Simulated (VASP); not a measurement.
Here is a VASP 6.6.1 calculation.

File INCAR:

```
ALGO = Fast ; EDIFF = 1E-6
ENCUT = 520 ; GGA = CA
ISIF = 2 ; ISMEAR = 0
LASPH = True ; LCHARG = False
LREAL = False ; LWAVE = False
NBANDS = 11 ; NELM = 100
PREC = Accurate ; SIGMA = 0.15
```

File KPOINTS:

```
k-points
0
Gamma
  14 14 14
```

Contents of POSCAR:

```
Sr
1.0
   -2.4977500000      2.4977500000      2.3522500000
    2.4977500000     -2.4977500000      2.3522500000
    2.4977500000      2.4977500000     -2.3522500000
Sr
1
Direct
    0.0000000000      0.0000000000      0.0000000000
```

Potentials or basis: VASP PAW LDA potentials, release 64 (Sr_sv).

Run with:

```sh
$ cat potpaw_LDA.64/Sr_sv/POTCAR > POTCAR
$ mpirun -np 1 vasp_std > vasp.out
```

**Question.** Estimate the pressure.

**Answer.** -2.0 GPa.

**Question.** What does it give for the band gap on the k mesh?

**Answer.** Zero (bands 5 and 6 overlap by 0.27 eV).

Stress tensor (GPa, compression positive):
```
-2.02  0.00  0.00
 0.00 -2.02  0.00
 0.00  0.00 -1.90
```

Caveat: the cell differs from its parent crystal (strain +0.030 along x and y, -0.030 along z).

Timing: the LDA single point behind this took 79 s of wall time on one MPI rank of Intel Xeon Platinum 8488C (Sapphire Rapids). The host was shared with other jobs, which can slow a run.
